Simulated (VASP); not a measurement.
Here is a VASP 6.6.1 calculation.

Contents of INCAR:

```
PREC = Accurate
ENCUT = 400
EDIFF = 1E-8
ISMEAR = 0
SIGMA = 0.01
LREAL = F
LASPH = T
NELM = 120
ALGO = Normal
ISIF = 2
LWAVE = F
LCHARG = F
GGA = PE
LEFG = T
NBANDS = 16
GGA_COMPAT = F
```

Contents of KPOINTS:

```
regular mesh
0
Gamma
  12 12 12
```

POSCAR

```
GaAs
1.0
    0.0000000000      2.8194337500      2.8406325000
    2.8194337500      0.0000000000      2.8406325000
    2.8194337500      2.8194337500      0.0000000000
Ga As
1 1
Direct
    0.0000000000      0.0000000000      0.0000000000
    0.2500000000      0.2500000000      0.2500000000
```

Potentials or basis: VASP PAW PBE potentials, release 64 (Ga_d, As).

Launch:

```sh
$ cat potpaw_PBE.64/Ga_d/POTCAR potpaw_PBE.64/As/POTCAR > POTCAR
$ mpirun -np 1 vasp_std > vasp.out
```

Question: Predict the band gap on the k mesh.

Answer: 0.51 eV.

Question: Predict the pressure.

Answer: 3.3 GPa.

Stress tensor (GPa, compression positive):
```
3.47 0.00 0.00
0.00 3.47 0.00
0.00 0.00 3.02
```

Caveat: the cell stands under pressure; semilocal functionals underestimate gaps, and a narrow one can read as zero; without QUAD_EFG the Cq values of the log hold for a quadrupole moment of 1 mb, not for the nuclei. A k mesh can miss the band edges.

Timing: the VASP run behind this (2 atoms in its input) needed 79 s of wall time on one MPI rank of Intel Xeon 8481C. The host was shared, so the time is rough.
